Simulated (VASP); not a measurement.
# ThS (Fm-3m) in VASP: single point with LDA

Aim: the single point of ThS with LDA.

Everything below comes from runs of VASP 6.6.1. Logs are shortened: lines on timing, memory, paths and dates and some standing lists are left out, and cuts for length are marked.

## Step 1: The cell of the first run

The structure is cubic, space group Fm-3m (No. 225). The conventional cell has a = 5.682 Å, b = 5.682 Å, c = 5.682 Å, α = 90.00°, β = 90.00°, γ = 90.00°. Th (site symmetry m-3m) has 6 S at 2.84 Å within 3.7 Å. S (site symmetry m-3m) has 6 Th at 2.84 Å within 3.7 Å.

## Step 2: Single point, LDA

INCAR reads:

```
  PREC = Accurate
  ENCUT = 520
  EDIFF = 1E-7
  ISMEAR = 1
  SIGMA = 0.1
  LREAL = False
  LASPH = True
  NELM = 100
  ALGO = Normal
  ISIF = 2
  LWAVE = False
  LCHARG = False
  GGA = CA
  NBANDS = 16
```

KPOINTS reads:

```
regular mesh
0
Gamma
  5 5 5
```

POSCAR reads:

```
ThS
1.0
    0.0000000000      2.8410000000      2.8410000000
    2.8410000000      0.0000000000      2.8410000000
    2.8410000000      2.8410000000      0.0000000000
Th S
1 1
Direct
    0.0088069711      0.0088069711     -0.0088069711
    0.5087924689      0.5087924689      0.4912075311
```

Potentials or basis: VASP PAW LDA potentials, release 64 (Th, S).

Run with:

```bash
cat potpaw_LDA.64/Th/POTCAR potpaw_LDA.64/S/POTCAR > POTCAR
mpirun -np 1 vasp_std > vasp.out
```

OUTCAR:

```text
PREC = Accurate
   ENCUT = 520
   EDIFF = 1E-7
   ISMEAR = 1
   LREAL = False
   LASPH = True
   NELM = 100
   ISIF = 2
   GGA = CA

 ion  position               nearest neighbor table
   1  0.009  0.009  0.991-   2 2.84   2 2.84   2 2.84   2 2.84   2 2.84   2 2.84
   2  0.509  0.509  0.491-   1 2.84   1 2.84   1 2.84   1 2.84   1 2.84   1 2.84

  LATTYP: Found a face centered cubic cell.
 ALAT       =     5.6820000000

  Lattice vectors:

 A1 = (   0.0000000000,   2.8410000000,   2.8410000000)
 A2 = (   2.8410000000,   0.0000000000,   2.8410000000)
 A3 = (   2.8410000000,   2.8410000000,   0.0000000000)

Analysis of symmetry for initial positions (statically):
=====================================================================
 Subroutine PRICEL returns:
 Original cell was already a primitive cell.

 Routine SETGRP: Setting up the symmetry group for a
 face centered cubic supercell.

 Subroutine GETGRP returns: Found  8 space group operations
 (whereof  8 operations were pure point group operations)
 out of a pool of 48 trial point group operations.

The static configuration has the point symmetry C_4v.

Analysis of symmetry for dynamics (positions and initial velocities):
=====================================================================
 Subroutine PRICEL returns:
 Original cell was already a primitive cell.

 Routine SETGRP: Setting up the symmetry group for a
 face centered cubic supercell.

 Subroutine GETGRP returns: Found  8 space group operations
 (whereof  8 operations were pure point group operations)
 out of a pool of 48 trial point group operations.

The dynamic configuration has the point symmetry C_4v.

 Subroutine INISYM returns: Found  8 space group operations
 (whereof  8 operations are pure point group operations),
 and found     1 'primitive' translations

----------------------------------------------------------------------------------------

                                     Primitive cell

  volume of cell :      45.8610

  direct lattice vectors                    reciprocal lattice vectors
     0.000000000  2.841000000  2.841000000    -0.175994368  0.175994368  0.175994368
     2.841000000  0.000000000  2.841000000     0.175994368 -0.175994368  0.175994368
     2.841000000  2.841000000  0.000000000     0.175994368  0.175994368 -0.175994368

  length of vectors
[... 74 lines left out ...]
   NELM   =    100;   NELMIN=  2; NELMDL= -5     # of ELM steps
   EDIFF  = 0.1E-06   stopping-criterion for ELM
   LREAL  =      F    real-space projection
   EDIFFG = 0.1E-05   stopping-criterion for IOM
   NSW    =      0    number of steps for IOM
   IBRION =     -1    ionic relax: 0-MD 1-quasi-New 2-CG
   NFREE  =      0    steps in history (QN), initial steepest desc. (CG)
   ISIF   =      2    stress and relaxation
   ISYM   =      2    0-nonsym 1-usesym 2-fastsym
   POTIM  = 0.5000    time-step for ionic-motion
   TEBEG  =    0.0;   TEEND  =   0.0 temperature during run
   PSTRESS=    0.0 pullay stress
   NELECT =      18.0000    total number of electrons
   NUPDOWN=      -1.0000    fix difference up-down
   EMIN   =  10.00;   EMAX   =-10.00  energy-range for DOS
   EFERMI =   0.00;   METHOD = LEGACY
   ISMEAR =     1;   SIGMA  =   0.10  broadening in eV -4-tet -1-fermi 0-gaus
   EFERMI_NEDOS =   21; number of points for ismear=-14 and -15
   IALGO  =     38    algorithm
   IMIX   =      4    mixing-type and parameters
     AMIX     =   0.40;   BMIX     =  1.00
     AMIX_MAG =   1.60;   BMIX_MAG =  1.00
  volume/ion in A,a.u.               =      22.93       154.74
  Fermi-wavevector in a.u.,A,eV,Ry     =   1.198628  2.265079 19.547615  1.436709
  Thomas-Fermi vector in A             =   2.334512
   LORBIT       =      0    0 simple, 1 ext, 2 COOP (PROOUT), +10 PAW based schemes
   GGA     = CA    functional components
   LHFCALC =     F    Hartree Fock is set to
   AEXX    =    0.0000 exact exchange contribution
   IVDW    =     0    specifies the selected vdW correction
   LEPSILON=     F    determine dielectric tensor
   LRPA    =     F    only Hartree local field effects (RPA)
 non-spin polarized calculation
 Methfessel and Paxton  Order N= 1 SIGMA  =   0.10
  energy-cutoff  :      520.00
  volume of cell :       45.86
 maximum number of plane-waves:      1251
 NGX is ok and might be reduce to    30
   NGX = 15   NGY = 15   NGZ = 15

 number of electron      17.9999997 magnetization

 Free energy of the ion-electron system (eV)
  ---------------------------------------------------
  ext. energy  EPLUGINS =         0.00000000
  ---------------------------------------------------
  free energy    TOTEN  =       -16.81302993 eV

  energy without entropy =      -16.80854448  energy(sigma->0) =      -16.81153478

 E-fermi :   8.8841     XC(G=0): -11.2114

 val. band max:        8.7785635739   @ k =   0.2000   0.0000   0.0000
 cond. band min:       8.8871559055   @ k =   0.0000  -0.4000   0.2000
 fundamental gap:      0.1085923316
 Fermi energy:         8.8841347026

 k-point     1 :       0.0000    0.0000    0.0000
  band No.  band energies     occupation
      1     -30.9358      2.00000
      2      -8.7138      2.00000
      3      -8.7138      2.00000
      4      -8.7138      2.00000
      5      -5.9974      2.00000
      6       4.6963      2.00000
[... 319 lines left out ...]
      3      -9.3253      2.00000
      4      -9.1278      2.00000
      5      -4.8233      2.00000
      6       3.0555      2.00000
[... 8 lines left out ...]
     15      11.1222      0.00000
     16      12.1257      0.00000

------------------------ aborting loop because EDIFF is reached ----------------------------------------

  FORCE on cell =-STRESS in cart. coord.  units (eV):
  Direction    XX          YY          ZZ          XY          YZ          ZX
  --------------------------------------------------------------------------------------
  -------------------------------------------------------------------------------------
  Total       -0.9198086     -0.9198086     -0.9198077      0.0000000      0.0000000      0.0000000
  in kB      -32.1339689    -32.1339689    -32.1339370      0.0000000      0.0000000      0.0000000
  external PRESSURE =     -32.1339583 kB  Pullay stress =       0.0000000 kB

 VOLUME and BASIS-vectors are now :
 -----------------------------------------------------------------------------
  energy-cutoff  :      520.00
  volume of cell :       45.86
      direct lattice vectors                 reciprocal lattice vectors
     0.000000000  2.841000000  2.841000000    -0.175994368  0.175994368  0.175994368
     2.841000000  0.000000000  2.841000000     0.175994368 -0.175994368  0.175994368
     2.841000000  2.841000000  0.000000000     0.175994368  0.175994368 -0.175994368

 POSITION                                       TOTAL-FORCE (eV/Angst)
 -----------------------------------------------------------------------------------
      2.84100      2.84100      0.05004         0.000000      0.000000     -0.000673
      2.84100      2.84100      2.89096         0.000000      0.000000      0.000673
 -----------------------------------------------------------------------------------
    total drift:                                0.000000      0.000000      0.000042

  FREE ENERGIE OF THE ION-ELECTRON SYSTEM (eV)
  ---------------------------------------------------
  free  energy   TOTEN  =       -16.8130299307 eV

  energy  without entropy=      -16.8085444772  energy(sigma->0) =      -16.81153478
```

OSZICAR:

```text
N       E                     dE             d eps       ncg     rms          rms(c)
DAV:   1     0.138486580611E+03    0.13849E+03   -0.81624E+03   576   0.109E+03
DAV:   2    -0.363857511586E+01   -0.14213E+03   -0.13586E+03   712   0.220E+02
DAV:   3    -0.173019394963E+02   -0.13663E+02   -0.13041E+02   800   0.749E+01
DAV:   4    -0.178767413198E+02   -0.57480E+00   -0.57396E+00   920   0.143E+01
DAV:   5    -0.178841982436E+02   -0.74569E-02   -0.74559E-02   856   0.122E+00    0.292E+01
DAV:   6    -0.168690301726E+02    0.10152E+01   -0.31946E+00   784   0.967E+00    0.221E+01
DAV:   7    -0.168472960897E+02    0.21734E-01   -0.16120E+00   872   0.685E+00    0.919E+00
DAV:   8    -0.168257951118E+02    0.21501E-01   -0.55868E-01   800   0.414E+00    0.116E+00
DAV:   9    -0.168131284214E+02    0.12667E-01   -0.11168E-01   704   0.180E+00    0.238E-01
DAV:  10    -0.168130146571E+02    0.11376E-03   -0.61538E-03   736   0.556E-01    0.545E-01
DAV:  11    -0.168130973863E+02   -0.82729E-04   -0.70864E-04   912   0.151E-01    0.236E-01
DAV:  12    -0.168130287962E+02    0.68590E-04   -0.44444E-04   840   0.122E-01    0.273E-02
DAV:  13    -0.168130303356E+02   -0.15394E-05   -0.18271E-05   784   0.294E-02    0.696E-02
DAV:  14    -0.168130299395E+02    0.39616E-06   -0.22165E-06   816   0.859E-03    0.144E-02
DAV:  15    -0.168130299307E+02    0.87625E-08   -0.12320E-07   584   0.264E-03
   1 F= -.16813030E+02 E0= -.16811535E+02  d E =-.448545E-02
```

Wall time 16 s (1 thread of Intel Xeon 6975P-C (Granite Rapids), shared host); peak memory 0.16 GiB.

Results:

```yaml
Free_energy: -16.8130 eV
Pressure: -3.2 GPa
Band_gap_on_the_k_mesh: zero (bands 9 and 10 overlap by 0.67 eV)
```

Levels at points of the mesh, in eV from the Fermi level:
```
           k point  band 7  band 8  band 9  band 10  band 11  band 12
(0.00, 0.00, 0.00)   -4.19   -4.19   -0.64    -0.64    -0.64     0.59
```

Caveat: the k points lie up to 0.38 Å⁻¹ apart, too coarse for converged energies and pressures of a metal; spin-orbit coupling is left out, which moves the levels of the heavy elements.

The gap in the log of VASP goes by the Fermi energy; the results here count the filled bands.